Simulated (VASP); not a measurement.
# C in VASP: further runs

Runs on C. Level: PBE+D3(BJ). Tasks: single point.

Program: VASP 6.6.1. These are calculated values, not measurements. Logs are shortened: lines on timing, memory, paths and dates and some standing lists are left out, and cuts for length are marked.

## Step 1: The cell of the first run

The cell holds a slab with vacuum, 4 atoms: a = 2.466 Å, b = 2.466 Å, c = 17.500 Å, α = 90.00°, β = 90.00°, γ = 120.00°.

## Step 2: Single point, PBE+D3(BJ)

INCAR reads:

```
SYSTEM = C
PREC     = Accurate       ! precision mode
ENCUT    = 520            ! plane-wave cutoff, eV
EDIFF    = 1E-6           ! SCF threshold, eV
ISMEAR   = 0              ! smearing method
SIGMA    = 0.1            ! smearing width, eV
LREAL    = .False.        ! projectors in reciprocal space
LASPH    = .True.         ! aspherical terms in the spheres
NELM     = 120            ! most SCF steps
ALGO     = Normal         ! electronic algorithm
ISIF     = 2              ! what is computed and relaxed
LWAVE    = .False.        ! write WAVECAR
LCHARG   = .True.         ! write CHGCAR
LDIPOL   = .True.       
IDIPOL   = 3            
DIPOL    = 0.5 0.5 0.357
GGA      = PE             ! functional
IVDW     = 12             ! dispersion correction
LELF     = .True.         ! ELF
LVHAR    = .True.       
LVACPOTAV= .True.       
NBANDS   = 16             ! bands
GGA_COMPAT= .False.      
NELMDL   = -8
```

KPOINTS reads:

```
Automatic mesh
0
Gamma
  15 15 1
  0 0 0
```

POSCAR reads:

```
C
1.0
    2.4657005876      0.0000000000      0.0000000000
   -1.2328502938      2.1353593470      0.0000000000
    0.0000000000      0.0000000000     17.5000000000
C
4
Direct
    0.3333333333      0.6666666667      0.2571428571
    0.6666666667      0.3333333333      0.2571428571
    0.3333333333      0.6666666667      0.4577142857
    0.0000000000      1.0000000000      0.4577142857
```

Potentials or basis: VASP PAW PBE potentials, release 64 (C).

Started as:

```console
$ cat potpaw_PBE.64/C/POTCAR > POTCAR
$ mpirun -np 1 vasp_std > vasp.out
```

OUTCAR:

```text
SYSTEM = C
   PREC = Accurate
   ENCUT = 520
   EDIFF = 1E-6
   ISMEAR = 0
   LREAL = .False.
   LASPH = .True.
   NELM = 120
   ISIF = 2
   GGA = PE
   IVDW = 12
   NELMDL = -8
 IVDW          = 12

 ion  position               nearest neighbor table
   1  0.333  0.667  0.257-   2 1.42   2 1.42   2 1.42
   2  0.667  0.333  0.257-   1 1.42   1 1.42   1 1.42
   3  0.333  0.667  0.458-   4 1.42   4 1.42   4 1.42
   4  0.000  0.000  0.458-   3 1.42   3 1.42   3 1.42

  LATTYP: Found a hexagonal cell.
 ALAT       =     2.4657005876
 C/A-ratio  =     7.0973743073

  Lattice vectors:

 A1 = (   2.4657005876,   0.0000000000,   0.0000000000)
 A2 = (  -1.2328502938,   2.1353593470,   0.0000000000)
 A3 = (   0.0000000000,   0.0000000000,  17.5000000000)

Analysis of symmetry for initial positions (statically):
=====================================================================
 Subroutine PRICEL returns:
 Original cell was already a primitive cell.

 Routine SETGRP: Setting up the symmetry group for a
 hexagonal supercell.

 Subroutine GETGRP returns: Found 12 space group operations
 (whereof  6 operations were pure point group operations)
 out of a pool of 24 trial point group operations.

The static configuration has the point symmetry C_3v.
 The point group associated with its full space group is D_3d.

Analysis of symmetry for dynamics (positions and initial velocities):
=====================================================================
 Subroutine PRICEL returns:
 Original cell was already a primitive cell.

 Routine SETGRP: Setting up the symmetry group for a
 hexagonal supercell.

 Subroutine GETGRP returns: Found 12 space group operations
 (whereof  6 operations were pure point group operations)
 out of a pool of 24 trial point group operations.

The dynamic configuration has the point symmetry C_3v.
 The point group associated with its full space group is D_3d.

 Subroutine INISYM returns: Found 12 space group operations
 (whereof  6 operations are pure point group operations),
 and found     1 'primitive' translations

----------------------------------------------------------------------------------------

                                     Primitive cell

  volume of cell :      92.1402

  direct lattice vectors                    reciprocal lattice vectors
     2.465700588  0.000000000  0.000000000     0.405564246  0.234152627  0.000000000
    -1.232850294  2.135359347  0.000000000     0.000000000  0.468305253  0.000000000
     0.000000000  0.000000000 17.500000000     0.000000000  0.000000000  0.057142857

  length of vectors
     2.465700588  2.465700588 17.500000000     0.468305253  0.468305253  0.057142857

  position of ions in fractional coordinates (direct lattice)
     0.333333333  0.666666667  0.257142857
     0.666666667  0.333333333  0.257142857
     0.333333333  0.666666667  0.457714286
     0.000000000  0.000000000  0.457714286

  ion indices of the primitive-cell ions
   primitive index   ion index
                 1           1
                 2           2
                 3           3
                 4           4

----------------------------------------------------------------------------------------

 KPOINTS: Automatic mesh

Automatic generation of k-mesh.
 Grid dimensions read from file:
 generate k-points for:   15   15    1

 Generating k-lattice:

  Cartesian coordinates                     Fractional coordinates (reciprocal lattice)
     0.027037616  0.015610175  0.000000000     0.066666667  0.000000000  0.000000000
     0.000000000  0.031220350  0.000000000     0.000000000  0.066666667  0.000000000
     0.000000000  0.000000000  0.057142857     0.000000000  0.000000000  1.000000000

  Length of vectors
     0.031220350  0.031220350  0.057142857

  Shift w.r.t. Gamma in fractional coordinates (k-lattice)
     0.000000000  0.000000000  0.000000000

 Subroutine IBZKPT returns following result:
 ===========================================

 Found     27 irreducible k-points:

 Following reciprocal coordinates:
            Coordinates               Weight
  0.000000  0.000000  0.000000      1.000000
  0.066667  0.000000  0.000000      6.000000
  0.133333  0.000000  0.000000      6.000000
  0.200000  0.000000  0.000000      6.000000
  0.266667  0.000000  0.000000      6.000000
  0.333333  0.000000  0.000000      6.000000
[... 16 lines left out ...]
  0.333333  0.200000  0.000000     12.000000
  0.400000  0.200000  0.000000      6.000000
 [... further k-points ...]
   k-points           NKPTS =     27   k-points in BZ     NKDIM =     27   number of bands    NBANDS=     16
   number of dos      NEDOS =    301   number of ions     NIONS =      4
   total plane-waves  NPLWV =  45360
   dimension x,y,z NGX =    18 NGY =   18 NGZ =  140
   dimension x,y,z NGXF=    36 NGYF=   36 NGZF=  280
   ions per type =               4
   NGX,Y,Z   is equivalent  to a cutoff of  12.14, 12.14, 13.30 a.u.
   NGXF,Y,Z  is equivalent  to a cutoff of  24.27, 24.27, 26.60 a.u.
 SYSTEM =  C
   PREC   = accura    normal or accurate (medium, high low for compatibility)
   ISTART =      0    job   : 0-new  1-cont  2-samecut
   ICHARG =      2    charge: 1-file 2-atom 10-const
   ISPIN  =      1    spin polarized calculation?
   LNONCOLLINEAR =      F non collinear calculations
   LSORBIT =      F    spin-orbit coupling
   LASPH  =      T    aspherical Exc in radial PAW
   ENCUT  =  520.0 eV  38.22 Ry    6.18 a.u.   4.58  4.58 32.54*2*pi/ulx,y,z
   NELM   =    120;   NELMIN=  2; NELMDL= -8     # of ELM steps
   EDIFF  = 0.1E-05   stopping-criterion for ELM
   LREAL  =      F    real-space projection
   EDIFFG = 0.1E-04   stopping-criterion for IOM
   NSW    =      0    number of steps for IOM
   IBRION =     -1    ionic relax: 0-MD 1-quasi-New 2-CG
   NFREE  =      0    steps in history (QN), initial steepest desc. (CG)
   ISIF   =      2    stress and relaxation
   ISYM   =      2    0-nonsym 1-usesym 2-fastsym
   POTIM  = 0.5000    time-step for ionic-motion
   TEBEG  =    0.0;   TEEND  =   0.0 temperature during run
   PSTRESS=    0.0 pullay stress
   NELECT =      16.0000    total number of electrons
   NUPDOWN=      -1.0000    fix difference up-down
   EMIN   =  10.00;   EMAX   =-10.00  energy-range for DOS
   EFERMI =   0.00;   METHOD = LEGACY
   ISMEAR =     0;   SIGMA  =   0.10  broadening in eV -4-tet -1-fermi 0-gaus
   EFERMI_NEDOS =   21; number of points for ismear=-14 and -15
   IALGO  =     38    algorithm
   IMIX   =      4    mixing-type and parameters
     AMIX     =   0.40;   BMIX     =  1.00
     AMIX_MAG =   1.60;   BMIX_MAG =  1.00
  volume/ion in A,a.u.               =      23.04       155.45
  Fermi-wavevector in a.u.,A,eV,Ry     =   0.913338  1.725959 11.349803  0.834187
  Thomas-Fermi vector in A             =   2.037838
   LORBIT       =      0    0 simple, 1 ext, 2 COOP (PROOUT), +10 PAW based schemes
   GGA     = PE    functional components
   LHFCALC =     F    Hartree Fock is set to
   AEXX    =    0.0000 exact exchange contribution
   IVDW    =    12    specifies the selected vdW correction
   LEPSILON=     F    determine dielectric tensor
   LRPA    =     F    only Hartree local field effects (RPA)
 non-spin polarized calculation
 Gauss-broadening in eV      SIGMA  =   0.10
  energy-cutoff  :      520.00
  volume of cell :       92.14
 maximum number of plane-waves:      2521
   NGX =  9   NGY =  9   NGZ = 65

 dipolmoment           0.000000      0.000000      0.000370 electrons x Angstroem

 number of electron      15.9999997 magnetization

 dipolmoment           0.000000      0.000000     -0.000010 electrons x Angstroem

 Free energy of the ion-electron system (eV)
  ---------------------------------------------------
  ext. energy  EPLUGINS =         0.00000000
  ---------------------------------------------------
  free energy    TOTEN  =       -36.88586600 eV

  energy without entropy =      -36.88486156  energy(sigma->0) =      -36.88536378

 E-fermi :  -0.8304     XC(G=0):  -4.4661

 val. band max:       -0.8304743478   @ k =   0.3333   0.3333   0.0000
 cond. band min:      -0.8304059361   @ k =   0.3333   0.3333   0.0000
 fundamental gap:      0.0000684117
 Fermi energy:        -0.8304319486

 k-point     1 :       0.0000    0.0000    0.0000
  band No.  band energies     occupation
      1     -20.3974      2.00000
      2     -20.2923      2.00000
      3      -8.8203      2.00000
      4      -8.0487      2.00000
      5      -3.8658      2.00000
      6      -3.8658      2.00000
[... 8 lines left out ...]
     15       7.4817      0.00000
     16       7.4987      0.00000

 k-point     2 :       0.0667    0.0000    0.0000
  band No.  band energies     occupation
      1     -20.2920      2.00000
      2     -20.1876      2.00000
      3      -8.6933      2.00000
      4      -7.9251      2.00000
      5      -4.2919      2.00000
      6      -4.2828      2.00000
[... 8 lines left out ...]
     15       7.5571      0.00000
     16       7.9327      0.00000

 k-point     3 :       0.1333    0.0000    0.0000
  band No.  band energies     occupation
      1     -19.9764      2.00000
      2     -19.8742      2.00000
      3      -8.3144      2.00000
      4      -7.5565      2.00000
      5      -5.4232      2.00000
      6      -5.4067      2.00000
[... 8 lines left out ...]
     15       7.5953      0.00000
     16       8.8529      0.00000
[... 362 lines left out ...]
 k-point    23 :       0.3333    0.2000    0.0000
  band No.  band energies     occupation
      1     -15.4559      2.00000
      2     -15.3855      2.00000
      3     -12.4930      2.00000
      4     -12.4448      2.00000
      5      -9.5488      2.00000
      6      -9.5162      2.00000
[... 8 lines left out ...]
     15      10.4206      0.00000
     16      11.0861      0.00000

 k-point    24 :       0.4000    0.2000    0.0000
  band No.  band energies     occupation
      1     -14.5128      2.00000
      2     -14.4767      2.00000
      3     -13.5156      2.00000
      4     -13.4922      2.00000
      5      -9.6824      2.00000
      6      -9.6480      2.00000
[... 8 lines left out ...]
     15      11.0593      0.00000
     16      11.1995      0.00000

 [... further k-points ...]

------------------------ aborting loop because EDIFF is reached ----------------------------------------

 Edisp (eV)   -0.46488

 E8    (eV) :    -0.1384

  FORCE on cell =-STRESS in cart. coord.  units (eV):
  Direction    XX          YY          ZZ          XY          YZ          ZX
  --------------------------------------------------------------------------------------
  -------------------------------------------------------------------------------------
  Total       0.12764     0.12764    -0.12120     0.00000     0.00000     0.00000
  in kB       2.21946     2.21946    -2.10751     0.00000     0.00000     0.00000
  external pressure =        0.78 kB  Pullay stress =        0.00 kB

 VOLUME and BASIS-vectors are now :
 -----------------------------------------------------------------------------
  energy-cutoff  :      520.00
  volume of cell :       92.14
      direct lattice vectors                 reciprocal lattice vectors
     2.465700588  0.000000000  0.000000000     0.405564246  0.234152627  0.000000000
    -1.232850294  2.135359347  0.000000000     0.000000000  0.468305253  0.000000000
     0.000000000  0.000000000 17.500000000     0.000000000  0.000000000  0.057142857

 POSITION                                       TOTAL-FORCE (eV/Angst)
 -----------------------------------------------------------------------------------
     -0.00000      1.42357      4.50000        -0.000000     -0.000000      0.020957
      1.23285      0.71179      4.50000         0.000000      0.000000      0.006782
     -0.00000      1.42357      8.01000         0.000000     -0.000000     -0.020957
      0.00000      0.00000      8.01000        -0.000000     -0.000000     -0.006782
 -----------------------------------------------------------------------------------
    total drift:                                0.000000      0.000000     -0.000311

  FREE ENERGIE OF THE ION-ELECTRON SYSTEM (eV)
  ---------------------------------------------------
  free  energy   TOTEN  =       -37.3507465801 eV

  energy  without entropy=      -37.3497421389  energy(sigma->0) =      -37.35024436

 vacuum level on the upper side and lower side of the slab         3.436         3.436
```

It took 68 s on 1 thread of Intel Xeon (Emerald Rapids), shared host; peak memory 0.2 GiB.

Results:

```
Free energy                : -37.3507 eV
Largest force              : 0.021 eV/Å
Band gap on the k mesh     : zero (filled and empty bands touch)
Dispersion energy per atom : -0.116 eV
```

Forces on the atoms (eV/Å):
```
C    0.000  0.000  0.021
C    0.000  0.000  0.007
C    0.000  0.000 -0.021
C    0.000  0.000 -0.007
```

## Step 3: Single point, PBE+D3(BJ) (layers slid over each other)

INCAR: that of step 2 with these lines changed.

```diff
@@ -15,3 +15,3 @@
 IDIPOL   = 3            
-DIPOL    = 0.5 0.5 0.357
+DIPOL    = 0.5 0.5 0.349
 GGA      = PE             ! functional
```

KPOINTS reads:

```
regular mesh
0
Gamma
  15 15 1
  0 0 0
```

POSCAR: that of step 2 with these lines changed.

```diff
@@ -10,3 +10,3 @@
     0.6666666667      0.3333333333      0.2571428571
-    0.3333333333      0.6666666667      0.4577142857
-    0.0000000000      1.0000000000      0.4577142857
+    1.0000000000      0.0000000000      0.4417142857
+    0.6666666667      0.3333333333      0.4417142857
```

Potentials or basis: VASP PAW PBE potentials, release 64 (C).

Started as:

```console
$ cat potpaw_PBE.64/C/POTCAR > POTCAR
$ mpirun -np 1 vasp_std > vasp.out
```

Run time: 53 s. Hardware: 1 thread of Intel Xeon 8481C, shared host; peak memory 0.2 GiB.

Results (log left out):

* Free energy: -37.3472 eV
* Largest force: 0.050 eV/Å
* Band gap on the k mesh: zero (filled and empty bands touch)
* Dispersion energy per atom: -0.123 eV

Forces on the atoms (eV/Å):
```
C    0.000  0.000 -0.050
C    0.000  0.000 -0.021
C    0.000  0.000  0.050
C    0.000  0.000  0.021
```

Levels at points of the mesh, in eV from the Fermi level:
| k point | band 4 | band 5 | band 6 | band 7 | band 8 | band 9 | band 10 | band 11 | band 12 | band 13 |
| --- | --- | --- | --- | --- | --- | --- | --- | --- | --- | --- |
| (0.00, 0.00, 0.00) | -7.00 | -3.02 | -3.02 | -3.01 | -3.01 | 3.46 | 3.90 | 4.82 | 6.53 | 6.93 |

Caveat: the cell differs from its parent crystal (layers slid over each other).
